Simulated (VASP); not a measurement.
# YbTe2H (P2_1/m) in VASP: single point with r2SCAN

Aim: the single point of YbTe2H with r2SCAN.

Program: VASP 6.6.1. These are calculated values, not measurements. Logs are shortened: lines on timing, memory, paths and dates and some standing lists are left out, and cuts for length are marked.

## Step 1: The cell of the first run

It takes space group P2_1/m (No. 11, monoclinic). Conventional cell: a = 5.407 Å, b = 4.533 Å, c = 7.433 Å, α = 90.00°, β = 109.30°, γ = 90.00°. Te (site symmetry m) has 1 H at 1.67 Å within 2.2 Å. Within 3.8 Å of Te (site symmetry m) lie 4 Yb at 2.80 to 2.98 Å and 3 H at 3.29 to 3.45 Å and 8 Te at 3.65 to 3.79 Å. Yb (site symmetry m) has 7 Te at 2.80 to 3.03 Å and 6 H at 3.57 to 4.09 Å within 4.1 Å. Within 2.2 Å of H (site symmetry m) lie 1 Te at 1.67 Å.

## Step 2: Single point, r2SCAN

POSCAR reads:

```
YbTe2H
1.0
    7.4332581500      0.0000000000      0.0000000000
    0.0000000000      4.5334005600      0.0000000000
   -1.7871479400      0.0000000000      5.1032801400
Te Yb H
4 2 2
Direct
    0.5725551025      0.7500000000      0.7654665541
    0.4274448975      0.2500000000      0.2345334459
    0.0862721698      0.7500000000      0.7838110559
    0.9137278302      0.2500000000      0.2161889441
    0.1903031778      0.7500000000      0.3319239912
    0.8096968222      0.2500000000      0.6680760088
    0.5747324368      0.7500000000      1.0747983957
    0.4252675632      0.2500000000     -0.0747983957
```

INCAR.step1 reads:

```
PREC = Accurate ; ENCUT = 520
ISMEAR = -1 ; SIGMA = 0.1
LREAL = False ; LASPH = True
NELM = 100 ; NBANDS = 47
GGA = PE ; ALGO = Normal
EDIFF = 1E-4 ; LWAVE = True
LCHARG = False
```

INCAR.step2 reads:

```
PREC = Accurate ; ENCUT = 520
EDIFF = 1E-6 ; ISMEAR = -1
SIGMA = 0.1 ; LREAL = False
LASPH = True ; NELM = 100
ALGO = Normal ; ISIF = 2
LWAVE = False ; LCHARG = False
METAGGA = R2SCAN ; LMIXTAU = True
NBANDS = 47 ; ISTART = 1
```

KPOINTS reads:

```
regular mesh
0
Gamma
  3 4 4
```

Potentials or basis: VASP PAW PBE potentials, release 64 (Te, Yb, H).

Run with:

```sh
$ cat potpaw_PBE.64/Te/POTCAR potpaw_PBE.64/Yb/POTCAR potpaw_PBE.64/H/POTCAR > POTCAR
$ cp INCAR.step1 INCAR
$ mpirun -np 1 vasp_std > vasp.out
$ cp INCAR.step2 INCAR
$ mpirun -np 1 vasp_std > vasp.out
```

OUTCAR:

```text
PREC = Accurate
   ENCUT = 520
   EDIFF = 1E-6
   ISMEAR = -1
   LREAL = False
   LASPH = True
   NELM = 100
   ISIF = 2
   METAGGA = R2SCAN
   ISTART = 1

 ion  position               nearest neighbor table
   1  0.573  0.750  0.765-   7 1.67   6 3.02   6 3.02   5 3.03   2 3.53   2 3.53   3 3.65   4 3.66
                             4 3.66
   2  0.427  0.250  0.235-   8 1.67   5 3.02   5 3.02   6 3.03   1 3.53   1 3.53   4 3.65   3 3.66
                             3 3.66
   3  0.086  0.750  0.784-   5 2.80   5 2.80   6 2.98   6 2.98   1 3.65   2 3.66   2 3.66
   4  0.914  0.250  0.216-   6 2.80   6 2.80   5 2.98   5 2.98   2 3.65   1 3.66   1 3.66
   5  0.190  0.750  0.332-   3 2.80   3 2.80   4 2.98   4 2.98   2 3.02   2 3.02   1 3.03
   6  0.810  0.250  0.668-   4 2.80   4 2.80   3 2.98   3 2.98   1 3.02   1 3.02   2 3.03
   7  0.575  0.750  0.075-   1 1.67
   8  0.425  0.250  0.925-   2 1.67

  LATTYP: Found a simple monoclinic cell.
 ALAT       =     5.4071587684
 B/A-ratio  =     0.8384071477
 C/A-ratio  =     1.3747068411
 COS(beta)  =    -0.3305151590

  Lattice vectors:

 A1 = (  -1.7871479400,   0.0000000000,   5.1032801400)
 A2 = (   0.0000000000,  -4.5334005600,   0.0000000000)
 A3 = (   7.4332581500,   0.0000000000,   0.0000000000)

Analysis of symmetry for initial positions (statically):
=====================================================================
 Subroutine PRICEL returns:
 Original cell was already a primitive cell.

 Routine SETGRP: Setting up the symmetry group for a
 simple monoclinic supercell.

 Subroutine GETGRP returns: Found  4 space group operations
 (whereof  2 operations were pure point group operations)
 out of a pool of  4 trial point group operations.

The static configuration has the point symmetry S_2 .
 The point group associated with its full space group is C_2h.

Analysis of symmetry for dynamics (positions and initial velocities):
=====================================================================
 Subroutine PRICEL returns:
 Original cell was already a primitive cell.

 Routine SETGRP: Setting up the symmetry group for a
 simple monoclinic supercell.

 Subroutine GETGRP returns: Found  4 space group operations
 (whereof  2 operations were pure point group operations)
 out of a pool of  4 trial point group operations.

The dynamic configuration has the point symmetry S_2 .
 The point group associated with its full space group is C_2h.

 Subroutine INISYM returns: Found  4 space group operations
 (whereof  2 operations are pure point group operations),
 and found     1 'primitive' translations

[... 107 lines left out ...]
   NFREE  =      0    steps in history (QN), initial steepest desc. (CG)
   ISIF   =      2    stress and relaxation
   ISYM   =      2    0-nonsym 1-usesym 2-fastsym
   POTIM  = 0.5000    time-step for ionic-motion
   TEBEG  =    0.0;   TEEND  =   0.0 temperature during run
   PSTRESS=    0.0 pullay stress
   NELECT =      74.0000    total number of electrons
   NUPDOWN=      -1.0000    fix difference up-down
   EMIN   =  10.00;   EMAX   =-10.00  energy-range for DOS
   EFERMI =   0.00;   METHOD = LEGACY
   ISMEAR =    -1;   SIGMA  =   0.10  broadening in eV -4-tet -1-fermi 0-gaus
   EFERMI_NEDOS =   21; number of points for ismear=-14 and -15
   IALGO  =     38    algorithm
   IMIX   =      4    mixing-type and parameters
     AMIX     =   0.40;   BMIX     =  1.00
     AMIX_MAG =   1.60;   BMIX_MAG =  1.00
  volume/ion in A,a.u.               =      21.50       145.06
  Fermi-wavevector in a.u.,A,eV,Ry     =   1.235951  2.335608 20.783909  1.527574
  Thomas-Fermi vector in A             =   2.370579
   LORBIT       =      0    0 simple, 1 ext, 2 COOP (PROOUT), +10 PAW based schemes
   METAGGA = R2SCAN    functional components
   LHFCALC =     F    Hartree Fock is set to
   AEXX    =    0.0000 exact exchange contribution
   IVDW    =     0    specifies the selected vdW correction
   LEPSILON=     F    determine dielectric tensor
   LRPA    =     F    only Hartree local field effects (RPA)
 non-spin polarized calculation
  energy-cutoff  :      520.00
  volume of cell :      171.97
 maximum number of plane-waves:      4652
   NGX = 27   NGY = 17   NGZ = 21

 number of electron      74.0000006 magnetization

 Free energy of the ion-electron system (eV)
  ---------------------------------------------------
  ext. energy  EPLUGINS =         0.00000000
  ---------------------------------------------------
  free energy    TOTEN  =      -184.19798973 eV

  energy without entropy =     -183.93109540  energy(sigma->0) =     -184.06454256

 E-fermi :   5.5333     XC(G=0): -10.6434

 val. band max:        5.5285967589   @ k =   0.3333   0.0000   0.2500
 cond. band min:       5.5371743462   @ k =   0.3333   0.5000   0.2500
 fundamental gap:      0.0085775873
 Fermi energy:         5.5333381300

 k-point     1 :       0.0000    0.0000    0.0000
  band No.  band energies     occupation
      1     -47.4374      2.00000
      2     -47.4358      2.00000
      3     -19.1918      2.00000
      4     -19.1640      2.00000
      5     -19.1619      2.00000
      6     -19.1069      2.00000
[... 1039 lines left out ...]
     46      10.4327      0.00000
     47      11.5983      0.00000

------------------------ aborting loop because EDIFF is reached ----------------------------------------

  FORCE on cell =-STRESS in cart. coord.  units (eV):
  Direction    XX          YY          ZZ          XY          YZ          ZX
  --------------------------------------------------------------------------------------
  -------------------------------------------------------------------------------------
  Total       12.8444781      8.8523591     18.7815916      0.0000000      0.0000000     -3.1262266
  in kB      119.6669786     82.4739677    174.9807429      0.0000000      0.0000000    -29.1258305
  external PRESSURE =     125.7072298 kB  Pullay stress =       0.0000000 kB

 VOLUME and BASIS-vectors are now :
 -----------------------------------------------------------------------------
  energy-cutoff  :      520.00
  volume of cell :      171.97
      direct lattice vectors                 reciprocal lattice vectors
     7.433258150  0.000000000  0.000000000     0.134530509  0.000000000  0.047112037
     0.000000000  4.533400560  0.000000000     0.000000000  0.220584964  0.000000000
    -1.787147940  0.000000000  5.103280140     0.000000000  0.000000000  0.195952402

 POSITION                                       TOTAL-FORCE (eV/Angst)
 -----------------------------------------------------------------------------------
      2.88795      3.40005      3.90639         0.003120     -0.000000     -0.019216
      2.75816      1.13335      1.19689        -0.003120     -0.000000      0.019216
     -0.75950      3.40005      4.00001         0.003236      0.000000      0.003866
      6.40561      1.13335      1.10327        -0.003236     -0.000000     -0.003866
      0.82138      3.40005      1.69390         0.014148     -0.000000      0.011607
      4.82473      1.13335      3.40938        -0.014148     -0.000000     -0.011607
      4.13846      3.40005      0.38172        -0.006968     -0.000000      0.015219
      1.50765      1.13335      4.72156         0.006968     -0.000000     -0.015219
 -----------------------------------------------------------------------------------
    total drift:                                0.000000     -0.000000      0.000000

  FREE ENERGIE OF THE ION-ELECTRON SYSTEM (eV)
  ---------------------------------------------------
  free  energy   TOTEN  =      -184.1979897316 eV

  energy  without entropy=     -183.9310953982  energy(sigma->0) =     -184.06454256
```

Wall time 11 min (1 thread of Intel Xeon 6975P-C (Granite Rapids), shared host); peak memory 0.41 GiB.

What came out:

```yaml
Free_energy: -184.1980 eV
Pressure: 12.6 GPa
Largest_force: 0.019 eV/Å
Band_gap_on_the_k_mesh: zero (bands 37 and 38 overlap by 0.71 eV)
```

Forces in eV/Å, atoms in the order of the input:
```
Te   0.003  0.000 -0.019
Te  -0.003  0.000  0.019
Te   0.003  0.000  0.004
Te  -0.003  0.000 -0.004
Yb   0.014  0.000  0.012
Yb  -0.014  0.000 -0.012
H   -0.007  0.000  0.015
H    0.007  0.000 -0.015
```

Caveat: the cell stands under pressure; the PAW data sets were made with another functional, which shifts forces and pressure a little; spin-orbit coupling is left out, which moves the levels of the heavy elements. Spin polarisation is off, so any magnetic state and its effect on volume and gap are missing.
